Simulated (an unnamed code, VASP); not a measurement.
Ga5N6 in VASP and in the unnamed code

```
N Ga
1.0
     3.18073    0.00000    0.00000
     0.00000    3.18073    0.00000
     0.00000    0.00000   26.24558
N Ga
6 5
Direct
  0.00000 0.50000 0.28576
  0.50000 0.00000 0.37146
  0.00000 0.50000 0.45715
  0.50000 0.00000 0.54285
  0.00000 0.50000 0.62854
  0.50000 0.00000 0.71424
  0.50000 0.50000 0.32861
  0.00000 0.00000 0.41430
  0.50000 0.50000 0.50000
  0.00000 0.00000 0.58570
  0.50000 0.50000 0.67139
```

Alike in both runs: task single point; functional PBEsol; k mesh 8 × 8 × 1; occupations gaussian, width 0.01 eV; no spin polarisation.

```csv
,VASP,unnamed code
version,VASP 6.6.1,unnamed code
potentials or method,"VASP PAW PBE potentials, release 64 (N, Ga_d)","scalar-relativistic, plane waves, PAW"
plane-wave cutoff (eV),520,420
valence electrons in the cell,95,95
```

VASP gave:

```
gap on the k mesh at the Fermi level (eV) : none
rms of the force components (eV/Å)        : 0.562
```

Question: Estimate the unnamed code's values.

Answer: gap on the k mesh at the Fermi level (eV): none; rms of the force components (eV/Å): 0.554.

VASP's potentials were made for PBE, not for PBEsol. A gap of «none» marks a metal or a gap that the smearing closes.

How long it took:

|  | VASP | unnamed code |
| --- | --- | --- |
| wall time | not given | 92 s |
| run on | 1 core | 1 thread |
| processor | Intel Xeon 6975P-C (Granite Rapids) | Intel Xeon at 2.5 GHz (Skylake/Cascade Lake) |
| launch command | `mpirun -np 1 vasp_std > vasp.out` | `dft run input.yaml --threads 1 --pin off --max-ram 2560MiB --backend cpu --events-out ev --progress --plain --runs-dir out` |

Each time is that of a single run on a host shared with other jobs, which can slow it. A run may also have computed things that aren't shown. The unnamed code was a development build.
